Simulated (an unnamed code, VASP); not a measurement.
# Two plane-wave programs on Pd

```
Pd
1.0
    -1.52722    1.52722    1.52722
     1.52722   -1.52722    1.52722
     1.52722    1.52722   -1.52722
Pd
1
Direct
  0.00000 0.00000 0.00000
```

Alike in both runs: functional LDA; k mesh 18 × 18 × 18; occupations gaussian, width 0.1 eV; no spin polarisation.

The unnamed code relaxed the structure, and its values are those at the end. VASP's run is a single point on that final structure, the one shown.

```csv
,VASP,unnamed code
version,VASP 6.6.1,unnamed code
potentials or method,"VASP PAW LDA potentials, release 64 (Pd), cutoff 500 eV","scalar-relativistic, plane waves, PAW"
valence electrons in the cell,10,18
```

The unnamed code gave:

```
gap on the k mesh at the Fermi level (eV) : none
pressure (GPa)                            : 0.0
```

What did VASP give for the same quantities?

gap on the k mesh at the Fermi level (eV): none; pressure (GPa): 0.3.

LDA's correlation is that of Perdew and Zunger in VASP and of Perdew and Wang (1992) in the unnamed code. A gap of «none» marks a metal or a gap that the smearing closes. VASP's potentials hold 10 valence electrons a cell and the unnamed code's 18, so a difference there can come from the potentials and not from the codes.

Run times:

- unnamed code: 7.7 s of wall time on 2 threads of an Intel Xeon Platinum 8259CL (Skylake/Cascade Lake), started by `dft run input.yaml --threads 2 --pin off --max-ram 5120MiB --backend cpu --events-out ev --progress --plain --runs-dir out`.

Each time is that of a single run on a host shared with other jobs, which can slow it. The unnamed code's time covers its whole relaxation, of 5 steps. The unnamed code was a development build. These times show the scale of the cost.
